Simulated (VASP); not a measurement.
**HfB: single point with PBE**

Crystal: HfB.

```xyz
2
Lattice="0.0000 2.4169 2.4169 2.4169 0.0000 2.4169 2.4169 2.4169 0.0000" Properties=species:S:1:pos:R:3 pbc="T T T"
Hf    0.0000    0.0000    0.0000
B     2.4169    2.4169    2.4169
```

```yaml
Program: VASP 6.6.1
Task: single point
Functional: PBE
Potentials_or_basis: VASP PAW PBE potentials, release 64 (Hf_pv, B)
Cutoff: 500 eV
k_mesh: 9 × 9 × 9
Occupations: fermi-dirac, width 0.1 eV
Spin: no spin polarisation
```

```json
{
 "Pressure": "0.1 GPa"
}
```

Levels at points of the mesh, in eV from the Fermi level:
```csv
k point,band 4,band 5,band 6,band 7,band 8,band 9,band 10,band 11
"(0.00, 0.00, 0.00)",-9.14,2.04,2.04,2.04,3.56,3.56,3.56,3.70
```

It took 16 s on 1 thread of Intel(R) Xeon(R) Platinum 8488C (Sapphire Rapids), on a shared host, peak memory 0.16 GiB.

Caveat: spin-orbit coupling is left out, which moves the levels of the heavy elements.
